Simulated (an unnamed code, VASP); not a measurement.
**One calculation of Pt, two programs**

The input INCAR:

```
SYSTEM = Pt
ALGO = Normal
EDIFF = 1E-7
ENCUT = 520
GGA = PE
GGA_COMPAT = .FALSE.
ISIF = 2
ISMEAR = -1
LASPH = .TRUE.
LCHARG = .FALSE.
LMAXMIX = 4
LORBIT = 11
LORBMOM = .TRUE.
LREAL = .FALSE.
LSORBIT = .TRUE.
LWAVE = .FALSE.
MAGMOM = 0 0 0
NBANDS = 21
NELM = 150
PREC = Accurate
SIGMA = 0.1
```

File KPOINTS:

```
k-points
0
G
  14 14 14
  0 0 0
```

Contents of POSCAR:

```
Pt
1.0
    0.0000000000      1.9826310000      1.9826310000
    1.9826310000      0.0000000000      1.9826310000
    1.9826310000      1.9826310000      0.0000000000
Pt
1
Direct
    0.0000000000      0.0000000000      0.0000000000
```

Input for the unnamed code:

```yaml
crystal:
  lattice:
    - [0.0, 1.982631, 1.982631]
    - [1.982631, 0.0, 1.982631]
    - [1.982631, 1.982631, 0.0]
  atoms:
    - { symbol: Pt, position: [0.0, 0.0, 0.0] }
  symmetry: { tolerance: 0.0003 }
kpoints:
  mp_grid: { grid: [14, 14, 14], shift: [0, 0, 0] }
  band_path:
    path:
      - [0.0, 0.0, 0.0]
      - [0.5, 0.0, 0.5]
      - [0.625, 0.25, 0.625]
      - [0.375, 0.375, 0.75]
      - [0.0, 0.0, 0.0]
      - [0.5, 0.5, 0.5]
      - [0.5, 0.25, 0.75]
      - [0.5, 0.0, 0.5]
    npoints: 10
magnetization:
  noncollinear: true
  spin_orbit: true
scf:
  occupations: { method: fermi_dirac }
  lower_state_search: "off"
  max_iter: 200
hamiltonian:
  pseudopotentials: { kind: paw_fr }
  xc: pbe
basis:
  ecutwfc: 420
  fft_grid_basis: typed
output:
  forces: true
  stress: true
  eigenvalues: true
  bader: true
  populations: true
  elf: true
  write_potential: true
  volumetric_format: npy
  dos:
    e_range: [-12, 8]
    de: 0.05
    projected: { site_lists: { Pt: [Pt] } }
    method: { smearing: { sigma: 0.1, scheme: gaussian } }
checkpoint:
  read: saved_state
```

Alike in both runs: task single point; functional PBE; k mesh 14 × 14 × 14; non-collinear spin, spin-orbit coupling.

|  | VASP | unnamed code |
| --- | --- | --- |
| version | VASP 6.6.1 | unnamed code |
| potentials or method | VASP PAW PBE potentials, release 64 (Pt) | PAW plane waves |
| plane-wave cutoff (eV) | 520 | 420 |
| occupations | fermi-dirac, width 0.1 eV | fermi-dirac |
| valence electrons in the cell | 10 | 18 |

|  | VASP | unnamed code | unnamed code less VASP |
| --- | --- | --- | --- |
| pressure (GPa) | 1.4 | 1.6 | +0.15 |

VASP's potentials hold 10 valence electrons a cell and the unnamed code's 18, so a difference there can come from the potentials and not from the codes.
